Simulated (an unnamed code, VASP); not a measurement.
**Two plane-wave programs on GeCl2**

```
Ge Cl
1.0
     4.93805   -5.08055    0.00000
     4.93805    5.08055    0.00000
     0.00000    0.00000    5.04864
Ge Cl
3 6
Direct
  0.00000 0.00000 0.50000
  0.00000 0.50000 0.00000
  0.50000 0.00000 0.00000
  0.83956 0.83956 0.00000
  0.31273 0.68727 0.00000
  0.00000 0.50000 0.50000
  0.16044 0.16044 0.00000
  0.68727 0.31273 0.00000
  0.50000 0.00000 0.50000
```

Alike in both runs: functional PBE; k mesh 4 × 4 × 4; occupations gaussian, width 0.1 eV; no spin polarisation.

The unnamed code relaxed the structure, and its values are those at the end. VASP's run is a single point on that final structure, the one shown.

|  | VASP | unnamed code |
| --- | --- | --- |
| version | VASP 6.6.1 | unnamed code |
| potentials or method | VASP PAW PBE potentials, release 64 (Ge_d, Cl) | scalar-relativistic, plane waves, PAW |
| plane-wave cutoff (eV) | 520 | 420 |
| valence electrons in the cell | 84 | 84 |

```tsv
	VASP	unnamed code	unnamed code less VASP
gap on the k mesh at the Fermi level (eV)	none	none	-
pressure (GPa)	0.3	0.3	+0.05
```

A gap of «none» marks a metal or a gap that the smearing closes. The functional is the same, so the differences come from potentials, cutoffs and numerics.

Time and hardware:

|  | unnamed code | VASP |
| --- | --- | --- |
| wall time | 274 s | not given |
| run on | 1 thread | 1 core |
| processor | Intel Xeon at 2.5 GHz (Skylake/Cascade Lake) | Intel Xeon 6975P-C (Granite Rapids) |
| launch command | `dft run input.yaml --threads 1 --pin off --max-ram 2560MiB --backend cpu --events-out ev --progress --plain --runs-dir out` | `mpirun -np 1 vasp_std > vasp.out` |

Each run was timed once on a shared host, so it is rough. The unnamed code's time covers its whole relaxation, of 9 steps. The unnamed code was a development build.
